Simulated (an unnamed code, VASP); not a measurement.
**One calculation of Mo6CO, two programs**

```
Mo C O
1.0
     4.46958    0.00000    0.00000
    -2.23479    3.87077    0.00000
     0.00000    0.00000   22.25957
Mo C O
6 1 1
Direct
  0.66667 0.33333 0.17970
  0.33333 0.66667 0.22068
  0.00000 0.00000 0.26167
  0.66667 0.33333 0.29905
  0.33333 0.66667 0.33552
  0.00000 0.00000 0.37106
  0.16667 0.33333 0.46360
  0.27262 0.54524 0.50045
```

Alike in both runs: task single point; functional PBE; k mesh 6 × 6 × 1; occupations gaussian, width 0.1 eV; no spin polarisation.

```csv
,VASP,unnamed code
version,VASP 6.6.1,unnamed code
potentials or method,"VASP PAW PBE potentials, release 64 (Mo_sv, C_h, O_h)","scalar-relativistic, plane waves, PAW"
plane-wave cutoff (eV),1000,420
valence electrons in the cell,94,94
```

VASP gave:

```
gap on the k mesh at the Fermi level (eV)  : none
rms of the force components (eV/Å)         : 0.750
work function, face that differs most (eV) : 3.44
```

Q: Estimate the unnamed code's values.

A: gap on the k mesh at the Fermi level (eV): none; rms of the force components (eV/Å): 0.742; work function, face that differs most (eV): 3.45.

Atom by atom the forces differ by 0.019 eV/Å (rms over components). A gap of «none» marks a metal or a gap that the smearing closes. With one functional, cell and mesh, what is left measures potentials, basis and numerics. The unnamed code's warnings: xc potential rough in thin density.

Run times:

- unnamed code: 42 s of wall time on 2 threads of an Arm Neoverse N1, started by `dft run input.yaml --threads 2 --pin off --max-ram 6144MiB --backend cpu --events-out ev --progress --plain --runs-dir out`.

Each time is that of a single run on a shared host, so it is rough. A run may also have computed things that aren't shown. The unnamed code was a development build. These times show the scale of the cost.
